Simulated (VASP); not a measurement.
# Tl (Im-3m) in VASP: notebook

The runs below take Tl through single point, with r2SCAN.

All numbers are computed with VASP 6.6.1; they aren't measurements. Logs are shortened: lines on timing, memory, paths and dates and some standing lists are left out, and cuts for length are marked.

## (1) The cell of the first run

Symmetry: Im-3m, No. 229, cubic system. The conventional cell has a = 3.477 Å, b = 3.477 Å, c = 3.477 Å, α = 90.00°, β = 90.00°, γ = 90.00°. Tl (site symmetry m-3m) has 14 Tl at 3.01 to 3.48 Å within 4.0 Å.

This isn't the form of Tl at room conditions, which is hcp.

## (2) Single point, r2SCAN

POSCAR

```
Tl
1.0
   -1.7382767767      1.7382767767      1.7382767767
    1.7382767767     -1.7382767767      1.7382767767
    1.7382767767      1.7382767767     -1.7382767767
Tl
1
Direct
    0.0000000000      0.0000000000      0.0000000000
```

INCAR.step1

```
SYSTEM = Tl
  PREC = Accurate
  ENCUT = 520
  ISMEAR = -1
  SIGMA = 0.05
  LREAL = .False.
  LASPH = .True.
  NELM = 80
  NBANDS = 12
  GGA = PE
  ALGO = Normal
  EDIFF = 1E-4
  LWAVE = .True.
  LCHARG = .False.
```

INCAR.step2

```
SYSTEM = Tl
  PREC = Accurate
  ENCUT = 520
  EDIFF = 1E-6
  ISMEAR = -1
  SIGMA = 0.05
  LREAL = .False.
  LASPH = .True.
  NELM = 80
  ALGO = Normal
  ISIF = 2
  LWAVE = .False.
  LCHARG = .False.
  METAGGA = R2SCAN
  LMIXTAU = .True.
  NBANDS = 12
  ISTART = 1
```

KPOINTS

```
Automatic mesh
0
Gamma
  10 10 10
  0 0 0
```

Potentials or basis: VASP PAW PBE potentials, release 64 (Tl_d).

Run with:

```
> cat potpaw_PBE.64/Tl_d/POTCAR > POTCAR
> cp INCAR.step1 INCAR
> mpirun -np 1 vasp_std > vasp.out
> cp INCAR.step2 INCAR
> mpirun -np 1 vasp_std > vasp.out
```

OUTCAR:

```text
SYSTEM = Tl
   PREC = Accurate
   ENCUT = 520
   EDIFF = 1E-6
   ISMEAR = -1
   LREAL = .False.
   LASPH = .True.
   NELM = 80
   ISIF = 2
   METAGGA = R2SCAN
   ISTART = 1

 ion  position               nearest neighbor table
   1  0.000  0.000  0.000-

  LATTYP: Found a body centered cubic cell.
 ALAT       =     3.4765535534

  Lattice vectors:

 A1 = (  -1.7382767767,   1.7382767767,   1.7382767767)
 A2 = (   1.7382767767,  -1.7382767767,   1.7382767767)
 A3 = (   1.7382767767,   1.7382767767,  -1.7382767767)

Analysis of symmetry for initial positions (statically):
=====================================================================
 Subroutine PRICEL returns:
 Original cell was already a primitive cell.

 Routine SETGRP: Setting up the symmetry group for a
 body centered cubic supercell.

 Subroutine GETGRP returns: Found 48 space group operations
 (whereof 48 operations were pure point group operations)
 out of a pool of 48 trial point group operations.

The static configuration has the point symmetry O_h .

Analysis of symmetry for dynamics (positions and initial velocities):
=====================================================================
 Subroutine PRICEL returns:
 Original cell was already a primitive cell.

 Routine SETGRP: Setting up the symmetry group for a
 body centered cubic supercell.

 Subroutine GETGRP returns: Found 48 space group operations
 (whereof 48 operations were pure point group operations)
 out of a pool of 48 trial point group operations.

The dynamic configuration has the point symmetry O_h .

 Subroutine INISYM returns: Found 48 space group operations
 (whereof 48 operations are pure point group operations),
 and found     1 'primitive' translations

----------------------------------------------------------------------------------------

                                     Primitive cell

  volume of cell :      21.0096

  direct lattice vectors                    reciprocal lattice vectors
    -1.738276777  1.738276777  1.738276777     0.000000000  0.287641190  0.287641190
     1.738276777 -1.738276777  1.738276777     0.287641190  0.000000000  0.287641190
     1.738276777  1.738276777 -1.738276777     0.287641190  0.287641190  0.000000000

  length of vectors
     3.010783695  3.010783695  3.010783695     0.406786072  0.406786072  0.406786072

  position of ions in fractional coordinates (direct lattice)
     0.000000000  0.000000000  0.000000000

  ion indices of the primitive-cell ions
   primitive index   ion index
                 1           1

----------------------------------------------------------------------------------------

 KPOINTS: Automatic mesh

Automatic generation of k-mesh.
 Grid dimensions read from file:
 generate k-points for:   10   10   10

 Generating k-lattice:

  Cartesian coordinates                     Fractional coordinates (reciprocal lattice)
     0.000000000  0.028764119  0.028764119     0.100000000  0.000000000  0.000000000
     0.028764119  0.000000000  0.028764119     0.000000000  0.100000000  0.000000000
     0.028764119  0.028764119  0.000000000     0.000000000  0.000000000  0.100000000

  Length of vectors
     0.040678607  0.040678607  0.040678607

  Shift w.r.t. Gamma in fractional coordinates (k-lattice)
     0.000000000  0.000000000  0.000000000

 Subroutine IBZKPT returns following result:
 ===========================================

 Found     47 irreducible k-points:

 Following reciprocal coordinates:
            Coordinates               Weight
  0.000000  0.000000  0.000000      1.000000
  0.100000  0.000000  0.000000     12.000000
  0.200000  0.000000  0.000000     12.000000
  0.300000  0.000000  0.000000     12.000000
  0.400000  0.000000  0.000000     12.000000
  0.500000  0.000000  0.000000      6.000000
[... 16 lines left out ...]
  0.300000  0.300000  0.100000      8.000000
 -0.300000  0.300000  0.100000     24.000000
 [... further k-points ...]
   k-points           NKPTS =     47   k-points in BZ     NKDIM =     47   number of bands    NBANDS=     12
   number of dos      NEDOS =    301   number of ions     NIONS =      1
   total plane-waves  NPLWV =  13824
   dimension x,y,z NGX =    24 NGY =   24 NGZ =   24
   dimension x,y,z NGXF=    48 NGYF=   48 NGZF=   48
   ions per type =               1
   NGX,Y,Z   is equivalent  to a cutoff of  13.25, 13.25, 13.25 a.u.
   NGXF,Y,Z  is equivalent  to a cutoff of  26.50, 26.50, 26.50 a.u.
 SYSTEM =  Tl
   PREC   = accura    normal or accurate (medium, high low for compatibility)
   ISTART =      1    job   : 0-new  1-cont  2-samecut
   ICHARG =      0    charge: 1-file 2-atom 10-const
   ISPIN  =      1    spin polarized calculation?
   LNONCOLLINEAR =      F non collinear calculations
   LSORBIT =      F    spin-orbit coupling
   LASPH  =      T    aspherical Exc in radial PAW
   ENCUT  =  520.0 eV  38.22 Ry    6.18 a.u.   5.60  5.60  5.60*2*pi/ulx,y,z
   NELM   =     80;   NELMIN=  2; NELMDL=  0     # of ELM steps
   EDIFF  = 0.1E-05   stopping-criterion for ELM
   LREAL  =      F    real-space projection
   EDIFFG = 0.1E-04   stopping-criterion for IOM
   NSW    =      0    number of steps for IOM
   IBRION =     -1    ionic relax: 0-MD 1-quasi-New 2-CG
   NFREE  =      0    steps in history (QN), initial steepest desc. (CG)
   ISIF   =      2    stress and relaxation
   ISYM   =      2    0-nonsym 1-usesym 2-fastsym
   POTIM  = 0.5000    time-step for ionic-motion
   TEBEG  =    0.0;   TEEND  =   0.0 temperature during run
   PSTRESS=    0.0 pullay stress
   NELECT =      13.0000    total number of electrons
   NUPDOWN=      -1.0000    fix difference up-down
   EMIN   =  10.00;   EMAX   =-10.00  energy-range for DOS
   EFERMI =   0.00;   METHOD = LEGACY
   ISMEAR =    -1;   SIGMA  =   0.05  broadening in eV -4-tet -1-fermi 0-gaus
   EFERMI_NEDOS =   21; number of points for ismear=-14 and -15
   IALGO  =     38    algorithm
   IMIX   =      4    mixing-type and parameters
     AMIX     =   0.40;   BMIX     =  1.00
     AMIX_MAG =   1.60;   BMIX_MAG =  1.00
  volume/ion in A,a.u.               =      21.01       141.78
  Fermi-wavevector in a.u.,A,eV,Ry     =   1.395030  2.636225 26.478434  1.946110
  Thomas-Fermi vector in A             =   2.518522
   LORBIT       =      0    0 simple, 1 ext, 2 COOP (PROOUT), +10 PAW based schemes
   METAGGA = R2SCAN    functional components
   LHFCALC =     F    Hartree Fock is set to
   AEXX    =    0.0000 exact exchange contribution
   IVDW    =     0    specifies the selected vdW correction
   LEPSILON=     F    determine dielectric tensor
   LRPA    =     F    only Hartree local field effects (RPA)
 non-spin polarized calculation
  energy-cutoff  :      520.00
  volume of cell :       21.01
 maximum number of plane-waves:       586
 NGX is ok and might be reduce to    24

 number of electron      13.0000001 magnetization

 Free energy of the ion-electron system (eV)
  ---------------------------------------------------
  ext. energy  EPLUGINS =         0.00000000
  ---------------------------------------------------
  free energy    TOTEN  =       -52.59652344 eV

  energy without entropy =      -52.59471690  energy(sigma->0) =      -52.59562017

 E-fermi :  10.4055     XC(G=0): -12.6909

 val. band max:       10.2991949098   @ k =  -0.3000   0.5000   0.1000
 cond. band min:      10.5216669828   @ k =  -0.4000   0.4000   0.2000
 fundamental gap:      0.2224720731
 Fermi energy:        10.4055064642

 k-point     1 :       0.0000    0.0000    0.0000
  band No.  band energies     occupation
      1      -2.6626      2.00000
      2      -2.5976      2.00000
      3      -2.5976      2.00000
      4      -2.5976      2.00000
      5      -1.6928      2.00000
      6      -1.6928      2.00000
      7      24.0229      0.00000
      8      24.0229      0.00000
      9      24.0229      0.00000
     10      25.5920      0.00000
     11      25.5920      0.00000
     12      25.5920      0.00000

 k-point     2 :       0.1000    0.0000    0.0000
  band No.  band energies     occupation
      1      -2.6392      2.00000
      2      -2.6257      2.00000
      3      -2.4688      2.00000
      4      -2.3080      2.00000
      5      -1.7328      2.00000
      6      -1.6921      2.00000
      7      22.1712      0.00000
      8      23.5686      0.00000
      9      24.1205      0.00000
     10      24.3588      0.00000
     11      24.3914      0.00000
     12      25.1238      0.00000

 k-point     3 :       0.2000    0.0000    0.0000
  band No.  band energies     occupation
      1      -2.7465      2.00000
      2      -2.7175      2.00000
      3      -2.1166      2.00000
      4      -1.8250      2.00000
      5      -1.6889      2.00000
      6      -1.2394      2.00000
      7      17.7447      0.00000
      8      21.8070      0.00000
      9      22.1248      0.00000
     10      24.0650      0.00000
     11      24.3532      0.00000
     12      26.0438      0.00000
[... 286 lines left out ...]
 k-point    23 :       0.3000    0.3000    0.1000
  band No.  band energies     occupation
      1      -2.9131      2.00000
      2      -2.2539      2.00000
      3      -2.2539      2.00000
      4      -1.6585      2.00000
      5      -1.6585      2.00000
      6       6.3356      2.00000
      7       9.9962      1.99944
      8       9.9962      1.99944
      9      15.3953      0.00000
     10      29.1531      0.00000
     11      29.1531      0.00000
     12      32.9415      0.00000

 k-point    24 :      -0.3000    0.3000    0.1000
  band No.  band energies     occupation
      1      -2.7690      2.00000
      2      -2.7398      2.00000
      3      -1.9845      2.00000
      4      -1.7726      2.00000
      5      -1.6700      2.00000
      6       0.8114      2.00000
      7      13.6074      0.00000
      8      18.9129      0.00000
      9      19.5085      0.00000
     10      24.3734      0.00000
     11      25.7357      0.00000
     12      25.8439      0.00000

 [... further k-points ...]

------------------------ aborting loop because EDIFF is reached ----------------------------------------

  FORCE on cell =-STRESS in cart. coord.  units (eV):
  Direction    XX          YY          ZZ          XY          YZ          ZX
  --------------------------------------------------------------------------------------
  -------------------------------------------------------------------------------------
  Total        3.9592849      3.9592849      3.9592849      0.0000000      0.0000000     -0.0000000
  in kB      301.9329876    301.9329876    301.9329876      0.0000000      0.0000000     -0.0000000
  external PRESSURE =     301.9329876 kB  Pullay stress =       0.0000000 kB

 VOLUME and BASIS-vectors are now :
 -----------------------------------------------------------------------------
  energy-cutoff  :      520.00
  volume of cell :       21.01
      direct lattice vectors                 reciprocal lattice vectors
    -1.738276777  1.738276777  1.738276777     0.000000000  0.287641190  0.287641190
     1.738276777 -1.738276777  1.738276777     0.287641190  0.000000000  0.287641190
     1.738276777  1.738276777 -1.738276777     0.287641190  0.287641190  0.000000000

 POSITION                                       TOTAL-FORCE (eV/Angst)
 -----------------------------------------------------------------------------------
      0.00000      0.00000      0.00000         0.000000      0.000000      0.000000
 -----------------------------------------------------------------------------------
    total drift:                                0.000000      0.000000      0.000000

  FREE ENERGIE OF THE ION-ELECTRON SYSTEM (eV)
  ---------------------------------------------------
  free  energy   TOTEN  =       -52.5965234432 eV

  energy  without entropy=      -52.5947168969  energy(sigma->0) =      -52.59562017
```

Run time: 19 s. Hardware: 1 thread of Intel Xeon 6975P-C (Granite Rapids), shared host; peak memory 0.14 GiB.

Results:

```
Free energy            : -52.5965 eV
Pressure               : 30.2 GPa
Band gap on the k mesh : zero (an odd number of electrons rules out a gap without spin polarisation)
```

Levels at points of the mesh, in eV from the Fermi level:
```csv
k point,band 2,band 3,band 4,band 5,band 6,band 7,band 8,band 9,band 10,band 11
"(0.00, 0.00, 0.00)",-13.00,-13.00,-13.00,-12.10,-12.10,13.62,13.62,13.62,15.19,15.19
"(0.50, 0.00, 0.00)",-13.42,-12.16,-12.08,-11.47,-4.88,-4.29,7.54,8.44,13.71,14.42
"(0.50, 0.50, 0.50)",-13.57,-11.63,-11.63,-11.63,0.59,1.37,1.37,1.37,8.36,8.36
```

Caveat: the cell stands under pressure; the PAW data sets were made with another functional, which shifts forces and pressure a little; spin-orbit coupling is left out, which moves the levels of the heavy elements.

(Continued in part 2 of 3.)

The gap in the log of VASP goes by the Fermi energy; the results here count the filled bands.